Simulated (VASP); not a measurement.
# BiTe: single point with PBE

Crystal: BiTe.

```
CELL_PARAMETERS angstrom
5.50608 0.00000 0.00000
-2.75304 4.76840 0.00000
0.00000 0.00000 6.44298
ATOMIC_POSITIONS crystal
Bi 0.66667 0.33333 0.06260
Bi 0.33333 0.66667 0.56260
Te 0.66667 0.33333 0.56260
Te 0.33333 0.66667 0.06260
```

```json
{"Program": "VASP 6.6.1", "Task": "single point", "Functional": "PBE", "Potentials or basis": "VASP PAW PBE potentials, release 64 (Bi_d, Te)", "Cutoff": "520 eV", "k mesh": "8 × 8 × 4", "Occupations": "gaussian, width 0.05 eV", "Spin": "no spin polarisation", "Dipole correction": "no", "k mesh for the DOS": "12 × 12 × 6", "Occupations for the DOS": "tetrahedron", "Further INCAR settings": "ALGO = Normal; EDIFF = 1e-07; NBANDS = 29"}
```

```yaml
Valence_electrons_inside_the_program's_atomic_spheres: Bi 12.69; Te 3.32
```

Levels at points of the mesh, in eV from the Fermi level:
```
           k point  band 18  band 19  band 20  band 21  band 22  band 23  band 24  band 25
(0.00, 0.00, 0.00)    -2.82    -2.55    -2.55    -0.41    -0.41     1.32     1.32     2.47
(0.50, 0.00, 0.00)    -3.39    -3.00    -1.71     0.37     1.54     1.82     2.90     3.11
(0.00, 0.00, 0.50)    -3.39    -2.46    -2.46     0.22     0.22     0.22     0.22     0.58
(0.50, 0.00, 0.50)    -2.69    -1.88    -1.88    -0.45    -0.45     0.90     0.90     2.15
```

Wall time 7.3 min on 1 thread of Intel(R) Xeon(R) Platinum 8259CL CPU @ 2.50GHz (Skylake/Cascade Lake), on a shared host, peak memory 0.48 GiB.

Caveat: spin-orbit coupling is left out, which moves the levels of the heavy elements.
